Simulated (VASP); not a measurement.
# Ti (P6_3/mmc) in VASP: elastic constants with PBEsol

Aim: the elastic constants of Ti with PBEsol.

Everything below comes from runs of VASP 6.6.1. Logs are shortened: lines on timing, memory, paths and dates and some standing lists are left out, and cuts for length are marked.

### Step 1. The cell of the first run

The structure is hexagonal, space group P6_3/mmc (No. 194). Conventional cell: a = 2.885 Å, b = 2.885 Å, c = 4.569 Å, α = 90.00°, β = 90.00°, γ = 120.00°. Ti (site symmetry -6m2) has 12 Ti at 2.83 to 2.88 Å within 3.7 Å.

### Step 2. Elastic constants, PBEsol

Contents of INCAR:

```
SYSTEM = Ti
  PREC = Accurate
  ENCUT = 600
  EDIFF = 1E-8
  ISMEAR = -1
  SIGMA = 0.08
  LREAL = .False.
  LASPH = .True.
  NELM = 100
  ALGO = Normal
  ISIF = 3
  LWAVE = .False.
  LCHARG = .True.
  GGA = PS
  NBANDS = 19
  IBRION = 6
  NFREE = 2
  POTIM = 0.015
  NSW = 1
  KPAR = 4
```

Contents of KPOINTS:

```
Automatic mesh
0
Gamma
  18 18 10
  0 0 0
```

Contents of POSCAR:

```
Ti
1.0
    2.8848921241      0.0000000000      0.0000000000
   -1.4424460620      2.4983898666      0.0000000000
    0.0000000000      0.0000000000      4.5685514673
Ti
2
Direct
    0.3333333333      0.6666666667      0.2500000000
    0.6666666667      0.3333333333      0.7500000000
```

Potentials or basis: VASP PAW PBE potentials, release 64 (Ti_sv).

Started as:

```sh
cat potpaw_PBE.64/Ti_sv/POTCAR > POTCAR
mpirun -np 4 vasp_std > vasp.out
```

OUTCAR:

```text
SYSTEM = Ti
   PREC = Accurate
   ENCUT = 600
   EDIFF = 1E-8
   ISMEAR = -1
   LREAL = .False.
   LASPH = .True.
   NELM = 100
   ISIF = 3
   GGA = PS
   IBRION = 6
   NFREE = 2
   POTIM = 0.015
   NSW = 1

 ion  position               nearest neighbor table
   1  0.333  0.667  0.250-   2 2.83   2 2.83   2 2.83   2 2.83   2 2.83   2 2.83
   2  0.667  0.333  0.750-   1 2.83   1 2.83   1 2.83   1 2.83   1 2.83   1 2.83

  LATTYP: Found a hexagonal cell.
 ALAT       =     2.8848921241
 C/A-ratio  =     1.5836125826

  Lattice vectors:

 A1 = (   2.8848921241,   0.0000000000,   0.0000000000)
 A2 = (  -1.4424460620,   2.4983898666,   0.0000000000)
 A3 = (   0.0000000000,   0.0000000000,   4.5685514673)

Analysis of symmetry for initial positions (statically):
=====================================================================
 Subroutine PRICEL returns:
 Original cell was already a primitive cell.

 Routine SETGRP: Setting up the symmetry group for a
 hexagonal supercell.

 Subroutine GETGRP returns: Found 24 space group operations
 (whereof 12 operations were pure point group operations)
 out of a pool of 24 trial point group operations.

The static configuration has the point symmetry D_3d.
 The point group associated with its full space group is D_6h.

Analysis of symmetry for dynamics (positions and initial velocities):
=====================================================================
 Subroutine PRICEL returns:
 Original cell was already a primitive cell.

 Routine SETGRP: Setting up the symmetry group for a
 hexagonal supercell.

 Subroutine GETGRP returns: Found 24 space group operations
 (whereof 12 operations were pure point group operations)
 out of a pool of 24 trial point group operations.

The dynamic configuration has the point symmetry D_3d.
 The point group associated with its full space group is D_6h.

 Subroutine INISYM returns: Found 24 space group operations
 (whereof 12 operations are pure point group operations),
 and found     1 'primitive' translations

----------------------------------------------------------------------------------------

                                     Primitive cell

  volume of cell :      32.9282

  direct lattice vectors                    reciprocal lattice vectors
     2.884892124  0.000000000  0.000000000     0.346633412  0.200128894  0.000000000
    -1.442446062  2.498389867  0.000000000     0.000000000  0.400257787  0.000000000
     0.000000000  0.000000000  4.568551467     0.000000000  0.000000000  0.218887761

  length of vectors
     2.884892124  2.884892124  4.568551467     0.400257787  0.400257787  0.218887761

  position of ions in fractional coordinates (direct lattice)
     0.333333333  0.666666667  0.250000000
     0.666666667  0.333333333  0.750000000

  ion indices of the primitive-cell ions
   primitive index   ion index
                 1           1
                 2           2

----------------------------------------------------------------------------------------

[... 119 lines left out ...]

------------------------ aborting loop because EDIFF is reached ----------------------------------------

  FORCE on cell =-STRESS in cart. coord.  units (eV):
  Direction    XX          YY          ZZ          XY          YZ          ZX
  --------------------------------------------------------------------------------------
  -------------------------------------------------------------------------------------
  Total        0.3442073      0.3442073      0.3417643      0.0000000      0.0000000      0.0000000
  in kB       16.7479764     16.7479764     16.6291092      0.0000000      0.0000000      0.0000000
  external PRESSURE =      16.7083540 kB  Pullay stress =       0.0000000 kB
[... 89 lines left out ...]
  FREE ENERGIE OF THE ION-ELECTRON SYSTEM (eV)
  ---------------------------------------------------
  free  energy   TOTEN  =       -16.6877659784 eV

  energy  without entropy=      -16.6429453169  energy(sigma->0) =      -16.66535565

[... ionic steps 4 to 14 ...]

--------------------------------------- Ionic step       15  -------------------------------------------

 number of electron      24.0000002 magnetization

------------------------ aborting loop because EDIFF is reached ----------------------------------------
[... 67 lines left out ...]
--------------------------------------- Ionic step       17  -------------------------------------------

 number of electron      24.0000000 magnetization

 Free energy of the ion-electron system (eV)
  ---------------------------------------------------
  ext. energy  EPLUGINS =         0.00000000
  ---------------------------------------------------
  free energy    TOTEN  =       -16.69744195 eV

  energy without entropy =      -16.65235024  energy(sigma->0) =      -16.67489609

 E-fermi :   8.7722     XC(G=0): -11.8929

 val. band max:        8.7639287276   @ k =  -0.2222   0.5556   0.3000
 cond. band min:       8.7758249791   @ k =   0.0000   0.0000   0.4000
 fundamental gap:      0.0118962515
 Fermi energy:         8.7721854764

 k-point     1 :       0.0000    0.0000    0.0000
  band No.  band energies     occupation
      1     -47.7534      2.00000
      2     -47.5799      2.00000
      3     -24.5091      2.00000
      4     -23.7464      2.00000
      5     -23.7464      2.00000
      6     -23.6550      2.00000
[... 505 lines left out ...]
      6     -23.9468      2.00000
[... 11 lines left out ...]
     18      12.5223      0.00000
     19      13.3307      0.00000

 [... further k-points ...]

------------------------ aborting loop because EDIFF is reached ----------------------------------------

  FORCE on cell =-STRESS in cart. coord.  units (eV):
  Direction    XX          YY          ZZ          XY          YZ          ZX
  --------------------------------------------------------------------------------------
  -------------------------------------------------------------------------------------
  Total        0.3454038      0.3454038      0.3458257      0.0000000      0.0000000      0.0000000
  in kB       16.8061935     16.8061935     16.8267210      0.0000000      0.0000000      0.0000000
  external PRESSURE =      16.8130360 kB  Pullay stress =       0.0000000 kB
[... 17 lines left out ...]
  FREE ENERGIE OF THE ION-ELECTRON SYSTEM (eV)
  ---------------------------------------------------
  free  energy   TOTEN  =       -16.6974419496 eV

  energy  without entropy=      -16.6523502395  energy(sigma->0) =      -16.67489609

 INTERNAL STRAIN TENSORS FROM STRAINED CELLS
 ============================================

 INTERNAL STRAIN TENSOR FOR ION    1 for displacements in x,y,z  (eV/Angst):
          X           Y           Z          XY          YZ          ZX
  --------------------------------------------------------------------------------
  x    -0.00000     0.00000     0.00000    -2.79451     0.00000     0.00000
  y    -2.79428     2.78840    -0.00000    -0.00003     0.00003     0.00021
  z     0.00000    -0.00000     0.00000    -0.00000     0.00213     0.00000

 INTERNAL STRAIN TENSORS FROM DISPLACED ATOMS
 ============================================

 INTERNAL STRAIN TENSOR FOR ION    1 for displacements in x,y,z  (eV/Angst):
          X           Y           Z          XY          YZ          ZX
  --------------------------------------------------------------------------------
  x    -0.00000     0.00000     0.00000    -2.80568     0.00000     0.00000
  y    -2.80568     2.80568     0.00000     0.00000     0.00000     0.00000
  z    -0.00000     0.00000     0.00000     0.00000     0.00000    -0.00000

 INTERNAL STRAIN TENSOR FOR ION    2 for displacements in x,y,z  (eV/Angst):
          X           Y           Z          XY          YZ          ZX
  --------------------------------------------------------------------------------
  x     0.00000    -0.00000    -0.00000     2.80568     0.00000     0.00000
  y     2.80568    -2.80568    -0.00000    -0.00000     0.00000     0.00000
  z     0.00000    -0.00000     0.00000    -0.00000     0.00000     0.00000

 Eigenvectors and eigenvalues of the dynamical matrix
 ----------------------------------------------------

   1 f  =    6.219050 THz    39.075444 2PiTHz  207.445180 cm-1    25.719913 meV
             X         Y         Z           dx          dy          dz
     -0.000000  1.665593  1.142138    -0.000000   -0.000000    0.707107
      1.442446  0.832797  3.426414     0.000000   -0.000000   -0.707107
[... 11 lines left out ...]
   4 f  =    0.000000 THz     0.000000 2PiTHz    0.000001 cm-1     0.000000 meV
             X         Y         Z           dx          dy          dz
     -0.000000  1.665593  1.142138    -0.657820    0.232212   -0.115541
      1.442446  0.832797  3.426414    -0.657820    0.232212   -0.115541

   5 f/i=    0.000000 THz     0.000000 2PiTHz    0.000001 cm-1     0.000000 meV
             X         Y         Z           dx          dy          dz
     -0.000000  1.665593  1.142138     0.257221    0.543617   -0.371911
      1.442446  0.832797  3.426414     0.257221    0.543617   -0.371911

   6 f/i=    0.000000 THz     0.000001 2PiTHz    0.000003 cm-1     0.000000 meV
             X         Y         Z           dx          dy          dz
     -0.000000  1.665593  1.142138     0.033308    0.388019    0.590197
      1.442446  0.832797  3.426414     0.033308    0.388019    0.590197

--------------------------------------------------------------------------------------------------------

 ELASTIC MODULI CONTR FROM IONIC RELAXATION (kBar)
 Direction    XX          YY          ZZ          XY          YZ          ZX
 --------------------------------------------------------------------------------
 XX        -299.3433    299.3433      0.0000     -0.0000      0.0000     -0.0000
 YY         299.3433   -299.3433     -0.0000     -0.0000      0.0000      0.0000
 ZZ           0.0000     -0.0000     -0.0000      0.0000      0.0000      0.0000
 XY          -0.0000     -0.0000      0.0000   -299.3433      0.0000      0.0000
 YZ           0.0000      0.0000      0.0000      0.0000      0.0000      0.0000
 ZX          -0.0000      0.0000      0.0000      0.0000      0.0000     -0.0000
 --------------------------------------------------------------------------------

 TOTAL ELASTIC MODULI (kBar)
 Direction    XX          YY          ZZ          XY          YZ          ZX
 --------------------------------------------------------------------------------
 XX        1752.2356   1026.7925    846.9694      0.0000     -0.0000     -0.0000
 YY        1026.7925   1752.2356    846.9694      0.0000     -0.0000      0.0000
 ZZ         846.9694    846.9694   2040.1868      0.0000      0.0000      0.0000
 XY           0.0000      0.0000      0.0000    362.7216      0.0000     -0.0000
 YZ          -0.0000      0.0000      0.0000     -0.0000    394.4823      0.0000
 ZX          -0.0000      0.0000      0.0000     -0.0000      0.0000    394.4823
 --------------------------------------------------------------------------------
```

Wall time 56 min (4 MPI ranks of Oxide Virtual Turin-like, shared host); peak memory 1 GiB.

What came out:

```yaml
Voigt_bulk_modulus: 124 GPa
Highest_phonon_frequency_at_Γ: 207 cm⁻¹
```

Phonon frequencies in cm⁻¹ (negative: imaginary):
| q point | frequencies |
| --- | --- |
| (0.000, 0.000, 0.000) | 0 0 0 121 121 207 |

Elastic tensor in Voigt notation (GPa, in the Cartesian axes of the cell as first typed):
```
177 104  86   0   0   0
104 177  86   0   0   0
 86  86 206   0   0   0
  0   0   0  39   0   0
  0   0   0   0  39   0
  0   0   0   0   0  36
```

Clamped-ion elastic tensor (GPa):
```
207  74  86   0   0   0
 74 207  86   0   0   0
 86  86 206   0   0   0
  0   0   0  39   0   0
  0   0   0   0  39   0
  0   0   0   0   0  66
```

On the elastic constants: the cell is under a pressure of 1.7 GPa, the mean of the first three numbers on the first "in kB" line of OUTCAR. With IBRION = 6, VASP's tables follow a convention in which the nine constants of the upper-left block (C11, C12, …, C33) lack the cell's pressure, while stability, moduli and sound speeds follow from the slopes of stress against strain, which include it. So 1.7 GPa was added to those nine, and the others, such as C44, are unchanged. That makes C11 177 GPa in place of 175, and the Voigt bulk modulus 124 GPa in place of 122. The table in the OUTCAR excerpt is as VASP printed it.

Caveat: the cell is under stress, which shifts elastic constants; the PAW data sets were made with another functional, which shifts forces and pressure a little.
